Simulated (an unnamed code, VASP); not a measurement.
Mg3BiSb: VASP beside the unnamed code

```xyz
5
Lattice="5.3362 0.0000 0.0000 0.0000 5.3362 0.0000 0.0000 0.0000 5.3362" Properties=species:S:1:pos:R:3 pbc="T T T"
Mg    0.0000    2.6681    2.6681
Mg    2.6681    0.0000    2.6681
Mg    2.6681    2.6681    0.0000
Sb    2.6681    2.6681    2.6681
Bi    0.0000    0.0000    0.0000
```

Alike in both runs: functional PBE; k mesh 4 × 4 × 4; occupations gaussian, width 0.1 eV; no spin polarisation.

The unnamed code relaxed the structure, and its values are those at the end. VASP's run is a single point on that final structure, the one shown.

```csv
,VASP,unnamed code
version,VASP 6.6.1,unnamed code
potentials or method,"VASP PAW PBE potentials, release 64 (Mg, Sb, Bi_d)","scalar-relativistic, plane waves, PAW"
plane-wave cutoff (eV),520,420
valence electrons in the cell,26,60
```

|  | VASP | unnamed code | unnamed code less VASP |
| --- | --- | --- | --- |
| gap on the k mesh at the Fermi level (eV) | none | none | - |
| pressure (GPa) | 0.1 | 0.1 | -0.06 |

A gap of «none» marks a metal or a gap that the smearing closes. The functional is the same, so the differences come from potentials, cutoffs and numerics. VASP's potentials hold 26 valence electrons a cell and the unnamed code's 60, so a difference there can come from the potentials and not from the codes.

Spin-orbit coupling is off throughout.

Time and hardware:

- unnamed code: 11 s of wall time on 1 thread of an Arm Neoverse V2, started by `dft run input.yaml --threads 1 --pin off --max-ram 2560MiB --backend cpu --events-out ev --progress --plain --runs-dir out`.

Each run was timed once on a shared host, so it is rough. The unnamed code's time covers its whole relaxation, of 4 steps. The unnamed code was a development build.
